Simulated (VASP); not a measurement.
# ErCl (P-6m2) in VASP: notebook

The runs below take ErCl through relaxation of shape and atoms at fixed volume, with PBE.

Program: VASP 6.6.1. These are calculated values, not measurements. Logs are shortened: lines on timing, memory, paths and dates and some standing lists are left out, and cuts for length are marked.

### 1 The cell of the first run

The structure is hexagonal, space group P-6m2 (No. 187). Conventional cell: a = 3.379 Å, b = 3.379 Å, c = 4.238 Å, α = 90.00°, β = 90.00°, γ = 120.00°. Within 3.8 Å of Er (site symmetry -6m2) lie 6 Cl at 2.88 Å and 6 Er at 3.38 Å. Within 3.8 Å of Cl (site symmetry -6m2) lie 6 Er at 2.88 Å and 6 Cl at 3.38 Å.

### 2 Relaxation of shape and atoms at fixed volume, PBE (20.95 Å³/atom)

INCAR reads:

```
PREC     = Accurate       # precision mode
ENCUT    = 500            # plane-wave cutoff, eV
EDIFF    = 1E-7           # SCF threshold, eV
ISMEAR   = 0              # smearing method
SIGMA    = 0.1            # smearing width, eV
LREAL    = False          # projectors in reciprocal space
LASPH    = True           # aspherical terms in the spheres
NELM     = 200            # most SCF steps
ALGO     = Normal         # electronic algorithm
ISIF     = 4              # what is computed and relaxed
LWAVE    = False          # write WAVECAR
LCHARG   = False          # write CHGCAR
GGA      = PE             # functional
IBRION   = 2              # ionic algorithm
NSW      = 50             # ionic steps
EDIFFG   = -0.01          # ionic threshold
GGA_COMPAT= False        
NELMIN   = 4            
LMAXMIX  = 6              # l up to which the mixer works
```

KPOINTS reads:

```
Automatic mesh
0
Gamma
  18 18 14
```

POSCAR reads:

```
ErCl
1.0
    3.3787536161      0.0000000000      0.0000000000
   -1.6893768081      2.9260864647      0.0000000000
    0.0000000000      0.0000000000      4.2382118322
Er Cl
1 1
Direct
    0.0000000000      0.0000000000      0.5000000000
    0.6666666667      0.3333333333      0.0000000000
```

Potentials or basis: VASP PAW PBE potentials, release 64 (Er_3, Cl), 4f in core.

Run with:

```bash
> cat potpaw_PBE.64/Er_3/POTCAR potpaw_PBE.64/Cl/POTCAR > POTCAR
> mpirun -np 1 vasp_std > vasp.out
```

OUTCAR:

```text
PREC = Accurate
   ENCUT = 500
   EDIFF = 1E-7
   ISMEAR = 0
   LREAL = False
   LASPH = True
   NELM = 200
   ISIF = 4
   GGA = PE
   IBRION = 2
   NSW = 50
   EDIFFG = -0.01
   NELMIN = 4

 ion  position               nearest neighbor table
   1  0.000  0.000  0.500-   2 2.88   2 2.88   2 2.88   2 2.88   2 2.88   2 2.88
   2  0.667  0.333  0.000-   1 2.88   1 2.88   1 2.88   1 2.88   1 2.88   1 2.88

  LATTYP: Found a hexagonal cell.
 ALAT       =     3.3787536161
 C/A-ratio  =     1.2543713788

  Lattice vectors:

 A1 = (   3.3787536161,   0.0000000000,   0.0000000000)
 A2 = (  -1.6893768081,   2.9260864647,   0.0000000000)
 A3 = (   0.0000000000,   0.0000000000,   4.2382118322)

Analysis of symmetry for initial positions (statically):
=====================================================================
 Subroutine PRICEL returns:
 Original cell was already a primitive cell.

 Routine SETGRP: Setting up the symmetry group for a
 hexagonal supercell.

 Subroutine GETGRP returns: Found 12 space group operations
 (whereof 12 operations were pure point group operations)
 out of a pool of 24 trial point group operations.

The static configuration has the point symmetry D_3h.

Analysis of symmetry for dynamics (positions and initial velocities):
=====================================================================
 Subroutine PRICEL returns:
 Original cell was already a primitive cell.

 Routine SETGRP: Setting up the symmetry group for a
 hexagonal supercell.

 Subroutine GETGRP returns: Found 12 space group operations
 (whereof 12 operations were pure point group operations)
 out of a pool of 24 trial point group operations.

The dynamic configuration has the point symmetry D_3h.

 Subroutine INISYM returns: Found 12 space group operations
 (whereof 12 operations are pure point group operations),
 and found     1 'primitive' translations

----------------------------------------------------------------------------------------

                                     Primitive cell

  volume of cell :      41.9012

  direct lattice vectors                    reciprocal lattice vectors
     3.378753616  0.000000000  0.000000000     0.295967127  0.170876700  0.000000000
    -1.689376808  2.926086465  0.000000000     0.000000000  0.341753401  0.000000000
     0.000000000  0.000000000  4.238211832     0.000000000  0.000000000  0.235948565

  length of vectors
     3.378753616  3.378753616  4.238211832     0.341753401  0.341753401  0.235948565

  position of ions in fractional coordinates (direct lattice)
     0.000000000  0.000000000  0.500000000
     0.666666667  0.333333333  0.000000000

  ion indices of the primitive-cell ions
   primitive index   ion index
                 1           1
                 2           2

----------------------------------------------------------------------------------------

 KPOINTS: Automatic mesh

Automatic generation of k-mesh.
 Grid dimensions read from file:
 generate k-points for:   18   18   14

 Generating k-lattice:

  Cartesian coordinates                     Fractional coordinates (reciprocal lattice)
     0.016442618  0.009493150  0.000000000     0.055555556  0.000000000  0.000000000
     0.000000000  0.018986300  0.000000000     0.000000000  0.055555556  0.000000000
     0.000000000  0.000000000  0.016853469     0.000000000  0.000000000  0.071428571

  Length of vectors
     0.018986300  0.018986300  0.016853469

  Shift w.r.t. Gamma in fractional coordinates (k-lattice)
     0.000000000  0.000000000  0.000000000

 Subroutine IBZKPT returns following result:
 ===========================================

 Found    296 irreducible k-points:

 Following reciprocal coordinates:
            Coordinates               Weight
  0.000000  0.000000  0.000000      1.000000
  0.055556  0.000000  0.000000      6.000000
  0.111111  0.000000  0.000000      6.000000
  0.166667  0.000000  0.000000      6.000000
  0.222222  0.000000  0.000000      6.000000
  0.277778  0.000000  0.000000      6.000000
[... 16 lines left out ...]
  0.333333  0.111111  0.000000     12.000000
  0.388889  0.111111  0.000000     12.000000
 [... further k-points ...]
   k-points           NKPTS =    296   k-points in BZ     NKDIM =    296   number of bands    NBANDS=     12
   number of dos      NEDOS =    301   number of ions     NIONS =      2
   total plane-waves  NPLWV =  25088
   dimension x,y,z NGX =    28 NGY =   28 NGZ =   32
   dimension x,y,z NGXF=    56 NGYF=   56 NGZF=   64
   ions per type =               1   1
   NGX,Y,Z   is equivalent  to a cutoff of  13.78, 13.78, 12.55 a.u.
   NGXF,Y,Z  is equivalent  to a cutoff of  27.55, 27.55, 25.10 a.u.
 SYSTEM =  unknown system
   PREC   = accura    normal or accurate (medium, high low for compatibility)
   ISTART =      0    job   : 0-new  1-cont  2-samecut
   ICHARG =      2    charge: 1-file 2-atom 10-const
   ISPIN  =      1    spin polarized calculation?
   LNONCOLLINEAR =      F non collinear calculations
   LSORBIT =      F    spin-orbit coupling
   LASPH  =      T    aspherical Exc in radial PAW
   ENCUT  =  500.0 eV  36.75 Ry    6.06 a.u.   6.16  6.16  7.73*2*pi/ulx,y,z
   NELM   =    200;   NELMIN=  4; NELMDL= -5     # of ELM steps
   EDIFF  = 0.1E-06   stopping-criterion for ELM
   LREAL  =      F    real-space projection
   EDIFFG = -.1E-01   stopping-criterion for IOM
   NSW    =     50    number of steps for IOM
   IBRION =      2    ionic relax: 0-MD 1-quasi-New 2-CG
   NFREE  =      1    steps in history (QN), initial steepest desc. (CG)
   ISIF   =      4    stress and relaxation
   ISYM   =      2    0-nonsym 1-usesym 2-fastsym
   POTIM  = 0.5000    time-step for ionic-motion
   TEBEG  =    0.0;   TEEND  =   0.0 temperature during run
   PSTRESS=    0.0 pullay stress
   NELECT =      16.0000    total number of electrons
   NUPDOWN=      -1.0000    fix difference up-down
   EMIN   =  10.00;   EMAX   =-10.00  energy-range for DOS
   EFERMI =   0.00;   METHOD = LEGACY
   ISMEAR =     0;   SIGMA  =   0.10  broadening in eV -4-tet -1-fermi 0-gaus
   EFERMI_NEDOS =   21; number of points for ismear=-14 and -15
   IALGO  =     38    algorithm
   IMIX   =      4    mixing-type and parameters
     AMIX     =   0.40;   BMIX     =  1.00
     AMIX_MAG =   1.60;   BMIX_MAG =  1.00
  volume/ion in A,a.u.               =      20.95       141.38
  Fermi-wavevector in a.u.,A,eV,Ry     =   1.187698  2.244424 19.192741  1.410627
  Thomas-Fermi vector in A             =   2.323844
   LORBIT       =      0    0 simple, 1 ext, 2 COOP (PROOUT), +10 PAW based schemes
   GGA     = PE    functional components
   LHFCALC =     F    Hartree Fock is set to
   AEXX    =    0.0000 exact exchange contribution
   IVDW    =     0    specifies the selected vdW correction
   LEPSILON=     F    determine dielectric tensor
   LRPA    =     F    only Hartree local field effects (RPA)
 conjugate gradient relaxation of ions
 non-spin polarized calculation
 Gauss-broadening in eV      SIGMA  =   0.10
  energy-cutoff  :      500.00
  volume of cell :       41.90
 maximum number of plane-waves:      1084
 NGX is ok and might be reduce to    28
   NGX = 13   NGY = 13   NGZ = 15

--------------------------------------- Ionic step        1  -------------------------------------------

 number of electron      15.9999996 magnetization

 Free energy of the ion-electron system (eV)
  ---------------------------------------------------
  ext. energy  EPLUGINS =         0.00000000
  ---------------------------------------------------
  free energy    TOTEN  =        -8.75339735 eV

  energy without entropy =       -8.75239236  energy(sigma->0) =       -8.75289486

------------------------ aborting loop because EDIFF is reached ----------------------------------------

  FORCE on cell =-STRESS in cart. coord.  units (eV):
  Direction    XX          YY          ZZ          XY          YZ          ZX
  --------------------------------------------------------------------------------------
  -------------------------------------------------------------------------------------
  Total        0.9909023      0.9909023      0.7952270     -0.0000000      0.0000000     -0.0000000
  in kB       37.8891705     37.8891705     30.4071238     -0.0000000      0.0000000     -0.0000000
  external PRESSURE =      35.3951549 kB  Pullay stress =       0.0000000 kB
[... 57 lines left out ...]
  energy  without entropy=       -8.7528245060  energy(sigma->0) =       -8.75331959

--------------------------------------- Ionic step        3  -------------------------------------------

 number of electron      15.9999996 magnetization

 Free energy of the ion-electron system (eV)
  ---------------------------------------------------
  ext. energy  EPLUGINS =         0.00000000
  ---------------------------------------------------
  free energy    TOTEN  =        -8.75387802 eV

  energy without entropy =       -8.75289647  energy(sigma->0) =       -8.75338724

 E-fermi :   6.6442     XC(G=0): -10.5818

 val. band max:        6.6439378672   @ k =   0.3333   0.3333   0.3571
 cond. band min:       6.6637564060   @ k =   0.2222   0.2222   0.1429
 fundamental gap:      0.0198185388
 Fermi energy:         6.6442137996

 k-point     1 :       0.0000    0.0000    0.0000
  band No.  band energies     occupation
      1     -19.2028      2.00000
      2     -18.4522      2.00000
      3     -18.4522      2.00000
      4     -12.5770      2.00000
      5      -0.4033      2.00000
      6       1.1642      2.00000
      7       1.1642      2.00000
      8       3.2189      2.00000
      9       7.0762      0.00000
     10       8.7072      0.00000
     11       8.7072      0.00000
     12      10.0977      0.00000
[... 331 lines left out ...]
 k-point    24 :       0.3889    0.1111    0.0000
  band No.  band energies     occupation
      1     -19.1121      2.00000
      2     -19.0823      2.00000
      3     -18.6550      2.00000
      4     -11.6805      2.00000
      5      -1.9663      2.00000
      6      -0.7603      2.00000
      7       0.3562      2.00000
      8       5.2600      2.00000
      9       7.4841      0.00000
     10       8.3275      0.00000
     11       9.7122      0.00000
     12       9.8433      0.00000

 [... further k-points ...]

------------------------ aborting loop because EDIFF is reached ----------------------------------------

  FORCE on cell =-STRESS in cart. coord.  units (eV):
  Direction    XX          YY          ZZ          XY          YZ          ZX
  --------------------------------------------------------------------------------------
  -------------------------------------------------------------------------------------
  Total        0.9021223      0.9021223      0.9025055     -0.0000000      0.0000000      0.0000000
  in kB       34.4944857     34.4944857     34.5091368     -0.0000000      0.0000000      0.0000000
  external PRESSURE =      34.4993694 kB  Pullay stress =       0.0000000 kB
[... 17 lines left out ...]
  FREE ENERGIE OF THE ION-ELECTRON SYSTEM (eV)
  ---------------------------------------------------
  free  energy   TOTEN  =        -8.7538780178 eV

  energy  without entropy=       -8.7528964690  energy(sigma->0) =       -8.75338724

 reached required accuracy - stopping structural energy minimisation
```

Run time: 5.2 min. Hardware: 1 thread of Intel Xeon Platinum 8375C at 2.90GHz (Ice Lake), shared host; peak memory 0.29 GiB.

What came out:

```yaml
Free_energy: -8.7539 eV
Energy_gained_by_relaxing: 0.2 meV/atom
Ionic_steps: 3
Pressure_after_relaxing: 3.4 GPa
Band_gap_on_the_k_mesh: zero (bands 8 and 9 overlap by 0.06 eV)
```

Step by step:
| step | energy change (eV) | largest force (eV/Å) | pressure (GPa) | volume (Å³) |
| --- | --- | --- | --- | --- |
| 1 | 0.0000 | 0.0000 | 3.54 | 41.90 |
| 2 | -0.0004 | 0.0000 | 3.48 | 41.90 |
| 3 | -0.0005 | 0.0000 | 3.45 | 41.90 |

Final structure:
```
Er Cl
1.0
     3.38720    0.00000    0.00000
    -1.69360    2.93341    0.00000
     0.00000    0.00000    4.21709
Er Cl
1 1
Direct
  0.00000 0.00000 0.50000
  0.66667 0.33333 0.00000
```

Levels at points of the mesh, in eV from the Fermi level:
```csv
k point,band 6,band 7,band 8,band 9,band 10,band 11
"(0.00, 0.00, 0.00)",-5.48,-5.48,-3.43,0.43,2.06,2.06
"(0.50, 0.00, 0.00)",-7.42,-5.95,-1.82,1.69,1.82,2.09
"(0.00, 0.00, 0.50)",-5.46,-5.46,-0.94,1.20,1.20,3.00
"(0.50, 0.00, 0.50)",-7.47,-6.35,-1.30,1.16,2.06,4.47
```

Caveat: spin-orbit coupling is left out, which moves the levels of the heavy elements; the 4f electrons are frozen in the core, so they carry no moment and show no levels; the run has no spin polarisation.

### 3 Relaxation of shape and atoms at fixed volume, PBE (21.62 Å³/atom)

This run uses another cell than the first one, of 21.62 Å³/atom.

INCAR reads:

```
SYSTEM = ErCl
PREC     = Accurate       ! precision mode
ENCUT    = 500            ! plane-wave cutoff, eV
EDIFF    = 1E-7           ! SCF threshold, eV
ISMEAR   = 0              ! smearing method
SIGMA    = 0.1            ! smearing width, eV
LREAL    = .FALSE.        ! projectors in reciprocal space
LASPH    = .TRUE.         ! aspherical terms in the spheres
NELM     = 200            ! most SCF steps
ALGO     = Normal         ! electronic algorithm
ISIF     = 4              ! what is computed and relaxed
LWAVE    = .FALSE.        ! write WAVECAR
LCHARG   = .FALSE.        ! write CHGCAR
GGA      = PE             ! functional
IBRION   = 2              ! ionic algorithm
NSW      = 50             ! ionic steps
EDIFFG   = -0.01          ! ionic threshold
GGA_COMPAT= .FALSE.      
NELMIN   = 4            
LMAXMIX  = 6              ! l up to which the mixer works
```

KPOINTS reads:

```
Automatic mesh
0
G
  18 18 14
  0 0 0
```

POSCAR reads:

```
ErCl
1.0
    3.4072224671      0.0000000000      0.0000000000
   -1.7036112336      2.9507412129      0.0000000000
    0.0000000000      0.0000000000      4.3006946205
Er Cl
1 1
Direct
    0.0000000000      0.0000000000      0.5000000000
    0.6666666667      0.3333333333      0.0000000000
```

Potentials or basis: VASP PAW PBE potentials, release 64 (Er_3, Cl), 4f in core.

Run with:

```bash
> cat potpaw_PBE.64/Er_3/POTCAR potpaw_PBE.64/Cl/POTCAR > POTCAR
> mpirun -np 1 vasp_std > vasp.out
```

It took 5.4 min on 1 thread of Intel Xeon Platinum 8375C at 2.90GHz (Ice Lake), shared host; peak memory 0.3 GiB.

Results (log left out):

```
Free energy               : -8.7753 eV
Energy gained by relaxing : 0.3 meV/atom
Ionic steps               : 3
Pressure after relaxing   : 1.6 GPa
Band gap on the k mesh    : zero (bands 8 and 9 overlap by 0.09 eV)
```

Step by step:
| step | energy change (eV) | largest force (eV/Å) | pressure (GPa) | volume (Å³) |
| --- | --- | --- | --- | --- |
| 1 | 0.0000 | 0.0000 | 1.72 | 43.24 |
| 2 | -0.0005 | 0.0000 | 1.66 | 43.24 |
| 3 | -0.0005 | 0.0000 | 1.62 | 43.24 |

Final structure:
```xyz
2
Lattice="3.4162 0.0000 0.0000 -1.7081 2.9585 0.0000 0.0000 0.0000 4.2781" Properties=species:S:1:pos:R:3 pbc="T T T"
Er   -1.7081    2.9585    2.1390
Cl    1.7081    0.9862    0.0000
```

Levels at points of the mesh, in eV from the Fermi level:
```tsv
k point	band 6	band 7	band 8	band 9	band 10	band 11
(0.00, 0.00, 0.00)	-5.40	-5.40	-3.44	0.40	2.00	2.00
(0.50, 0.00, 0.00)	-7.28	-5.86	-1.75	1.63	1.72	2.08
(0.00, 0.00, 0.50)	-5.38	-5.38	-1.01	1.20	1.20	2.99
(0.50, 0.00, 0.50)	-7.34	-6.22	-1.31	1.09	1.96	4.28
```

Caveat: spin-orbit coupling is left out, which moves the levels of the heavy elements; the 4f electrons are frozen in the core, so they carry no moment and show no levels; the run has no spin polarisation. With open d or f shells a metallic result of PBE can be an artefact of self-interaction; +U or a hybrid may open a gap.
